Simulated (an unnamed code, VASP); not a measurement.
One calculation of Hf3Si2O, two programs

Contents of INCAR:

```
PREC = Accurate
ENCUT = 600
EDIFF = 1E-7
ISMEAR = 0
SIGMA = 0.1
LREAL = False
LASPH = True
NELM = 60
ALGO = Normal
ISIF = 3
LWAVE = False
LCHARG = False
GGA = PE
IBRION = 2
NSW = 90
EDIFFG = -0.04
```

KPOINTS

```
regular mesh
0
Gamma
  6 6 4
```

Contents of POSCAR:

```
Hf3Si2O
1.0
    5.3031502400      0.0000000000      0.0000000000
   -2.6515751200      4.5926628300      0.0000000000
    0.0000000000      0.0000000000      4.2781080600
Hf Si O
3 2 1
Direct
    0.5000000000      0.0000000000      0.5000000000
    0.0000000000      0.5000000000      0.5000000000
    0.5000000000      0.5000000000      0.5000000000
    0.3333333300      0.6666666700      0.0000000000
    0.6666666700      0.3333333300      0.0000000000
    0.0000000000      0.0000000000      0.0000000000
```

Input for the unnamed code:

```yaml
crystal:
  lattice:
    - [5.30315024, 0.0, 0.0]
    - [-2.65157512, 4.59266283, 0.0]
    - [0.0, 0.0, 4.27810806]
  atoms:
    - { symbol: Hf, position: [0.5, 0.0, 0.5] }
    - { symbol: Hf, position: [0.0, 0.5, 0.5] }
    - { symbol: Hf, position: [0.5, 0.5, 0.5] }
    - { symbol: Si, position: [0.33333333, 0.66666667, 0.0] }
    - { symbol: Si, position: [0.66666667, 0.33333333, 0.0] }
    - { symbol: O, position: [0.0, 0.0, 0.0] }
basis:
  ecutwfc: 420
kpoints:
  mp_grid: { grid: [6, 6, 4] }
hamiltonian:
  xc: pbe
scf:
  occupations: { method: gaussian, width: 0.1 }
  lower_state_search: "off"
output:
  forces: true
  stress: true
  eigenvalues: true
relax:
  adjacent_minimum: "off"
  f_tol: 0.04
  max_steps: 70
  cell: { stress_tol: 0.4 }
```

Change from the starting cell: species swapped into the PrCo3Ni2 type (P6/mmm, No. 191).

Alike in both runs: task relaxation of cell and atoms; functional PBE; k mesh 6 × 6 × 4; occupations gaussian, width 0.1 eV; no spin polarisation.

```csv
,VASP,unnamed code
version,VASP 6.6.1,unnamed code
potentials or method,"VASP PAW PBE potentials, release 64 (Hf_pv, Si, O)","scalar-relativistic, plane waves, PAW"
plane-wave cutoff (eV),600,420
valence electrons in the cell,44,92
```

VASP gave:

| Quantity | Value |
| --- | --- |
| gap on the k mesh at the Fermi level, each at its own relaxed structure (eV) | none |
| relaxed volume (Å³/atom) | 22.18 |
| relaxed length of the cell vector where the two differ most in proportion (Å) | 6.415 |

**Question.** Which values does the unnamed code return?

**Answer.** gap on the k mesh at the Fermi level, each at its own relaxed structure (eV): none; relaxed volume (Å³/atom): 22.34; relaxed length of the cell vector where the two differ most in proportion (Å): 6.452.

A gap of «none» marks a metal or a gap that the smearing closes. VASP's potentials hold 44 valence electrons a cell and the unnamed code's 92, so a difference there can come from the potentials and not from the codes.

The k mesh is coarse, so the values compare programs but aren't converged. Neither program's run includes spin-orbit coupling. Noted on VASP's run: the volume moved by over 15 %.

Run times:

- unnamed code: 235 s of wall time on 1 thread of an Intel Xeon at 2.5 GHz (Skylake/Cascade Lake), started by `dft run input.yaml --threads 1 --pin off --max-ram 2560MiB --backend cpu --events-out ev --progress --plain --runs-dir out`.

Each run was timed once on a host shared with other jobs, which can slow it. The unnamed code's time covers its whole relaxation, of 11 steps. The unnamed code was a development build. These times show the scale of the cost.
